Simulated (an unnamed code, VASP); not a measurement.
**ZrSe2: VASP beside the unnamed code**

```
Se Zr
1.0
     3.75463    0.00000    0.00000
    -1.87731    3.25160    0.00000
     0.00000    0.00000   23.87522
Se Zr
4 2
Direct
  0.66667 0.33333 0.18848
  0.33333 0.66667 0.32199
  0.83333 0.00000 0.46063
  0.50000 0.33333 0.59414
  0.00000 0.00000 0.25524
  0.16667 0.66667 0.52738
```

Alike in both runs: task single point; functional PBE; dispersion D3(BJ); k mesh 9 × 9 × 1; occupations gaussian, width 0.05 eV; no spin polarisation.

|  | VASP | unnamed code |
| --- | --- | --- |
| version | VASP 6.6.1 | unnamed code |
| potentials or method | VASP PAW PBE potentials, release 64 (Se, Zr_sv), cutoff 400 eV | scalar-relativistic, plane waves, PAW |
| valence electrons in the cell | 48 | 88 |

|  | VASP | unnamed code | unnamed code less VASP |
| --- | --- | --- | --- |
| gap on the k mesh at the Fermi level (eV) | 0.26 | 0.26 | +0.001 |
| least direct gap on the mesh (eV) | 1.06 | 1.06 | +0.002 |
| rms of the force components (eV/Å) | 0.022 | 0.017 | -0.0041 |

VASP's potentials hold 48 valence electrons a cell and the unnamed code's 88, so a difference there can come from the potentials and not from the codes.

How long it took:

|  | VASP | unnamed code |
| --- | --- | --- |
| wall time | not given | 20 s |
| run on | 1 core | 2 threads |
| processor | virtual AMD Turin | Intel Xeon 6975P-C (Granite Rapids) |
| launch command | `mpirun -np 1 vasp_std > vasp.out` | `dft run input.yaml --threads 2 --pin off --max-ram 6144MiB --backend cpu --events-out ev --progress --plain --runs-dir out` |

Each run was timed once on a host shared with other jobs, which can slow it. A time includes anything else that the run computed. The unnamed code was a development build. These times show the scale of the cost.
